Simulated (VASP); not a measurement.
Here is a VASP 6.6.1 calculation.

INCAR

```
SYSTEM = Ta12H
PREC = Accurate
ENCUT = 520
EDIFF = 1E-6
ISMEAR = 0
SIGMA = 0.1
LREAL = .FALSE.
LASPH = .TRUE.
NELM = 60
ALGO = Normal
ISIF = 2
LWAVE = .FALSE.
LCHARG = .FALSE.
LDIPOL = .TRUE.
IDIPOL = 3
DIPOL = 0.5 0.5 0.327
GGA = PE
NBANDS = 78
```

File KPOINTS:

```
Automatic mesh
0
G
  5 5 1
  0 0 0
```

Contents of POSCAR:

```
Ta12H
1.0
    5.7486197044      0.0000000000      0.0000000000
   -1.9162065681      5.4198506339      0.0000000000
    0.0000000000      0.0000000000     20.0266897310
Ta H
12 1
Direct
    0.2500000000      0.2500000000      0.1997334584
    0.2500000000      0.7500000000      0.1997334584
    0.7500000000      0.2500000000      0.1997334584
    0.7500000000      0.7500000000      0.1997334584
    0.0000000000      0.0000000000      0.3127671385
    0.0000000000      0.5000000000      0.3127671385
    0.5000000000      0.0000000000      0.3127671385
    0.5000000000      0.5000000000      0.3127671385
    0.2500000000      0.2500000000      0.4257663071
    0.2500000000      0.7500000000      0.4257663071
    0.7500000000      0.2500000000      0.4257663071
    0.7500000000      0.7500000000      0.4257663071
    0.4166666667      0.4166666667      0.4991437243
```

Potentials or basis: VASP PAW PBE potentials, release 64 (Ta_pv, H).

The run is started by

```console
$ cat potpaw_PBE.64/Ta_pv/POTCAR potpaw_PBE.64/H/POTCAR > POTCAR
$ mpirun -np 1 vasp_std > vasp.out
```

**Question.** Estimate the band gap on the k mesh.

**Answer.** Zero (an odd number of electrons rules out a gap without spin polarisation).

**Question.** Estimate the largest force.

**Answer.** 1.099 eV/Å.

Forces in eV/Å, atoms in the order of the input:
```
Ta  -0.037 -0.053 -0.026
Ta  -0.007  0.024 -0.019
Ta   0.025  0.001 -0.019
Ta   0.014  0.020 -0.071
Ta  -0.071 -0.100 -0.496
Ta   0.027  0.025 -0.026
Ta   0.014  0.034 -0.026
Ta   0.052  0.074  0.075
Ta  -0.447 -0.632 -0.112
Ta  -0.322  0.013  0.104
Ta   0.119 -0.300  0.104
Ta  -0.002 -0.002  0.505
H    0.634  0.897  0.007
```

Caveat: spin-orbit coupling is left out, which moves the levels of the heavy elements.

Run time: the PBE single point behind this (13 atoms in its input) took 13 min on one MPI rank of Intel Xeon 6975P-C (Granite Rapids). The host was shared, so the time is rough.
